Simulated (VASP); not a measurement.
Tl: single point with r2SCAN

Crystal: Tl.

```xyz
2
Lattice="3.4485 0.0000 0.0000 -1.7242 2.9865 0.0000 0.0000 0.0000 5.7639" Properties=species:S:1:pos:R:3 pbc="T T T"
Tl    0.0000    1.9910    1.4410
Tl    1.7242    0.9955    4.3229
```

| Quantity | Value |
| --- | --- |
| Program | VASP 6.6.1 |
| Task | single point |
| Functional | r2SCAN |
| Potentials or basis | VASP PAW PBE potentials, release 64 (Tl_d) |
| Cutoff | 550 eV |
| k mesh | 9 × 9 × 5 |
| Occupations | fermi-dirac, width 0.05 eV |
| Spin | no spin polarisation |
| Dipole correction | no |
| Further INCAR settings | ALGO = Normal; EDIFF = 1e-06; NBANDS = 20 |

```yaml
Pressure: 0.5 GPa
Band_gap_on_the_k_mesh: zero (bands 13 and 14 overlap by 3.29 eV)
```

Levels at points of the mesh, in eV from the Fermi level:
| k point | band 9 | band 10 | band 11 | band 12 | band 13 | band 14 | band 15 | band 16 | band 17 | band 18 |
| --- | --- | --- | --- | --- | --- | --- | --- | --- | --- | --- |
| (0.00, 0.00, 0.00) | -11.69 | -11.69 | -10.23 | -5.86 | -2.90 | 8.49 | 8.49 | 9.84 | 10.43 | 10.43 |

It took 4.3 min on 1 thread of Intel Xeon 8481C, on a shared host, peak memory 0.21 GiB.

Caveat: the PAW data sets were made with another functional, which shifts forces and pressure a little; spin-orbit coupling is left out, which moves the levels of the heavy elements.
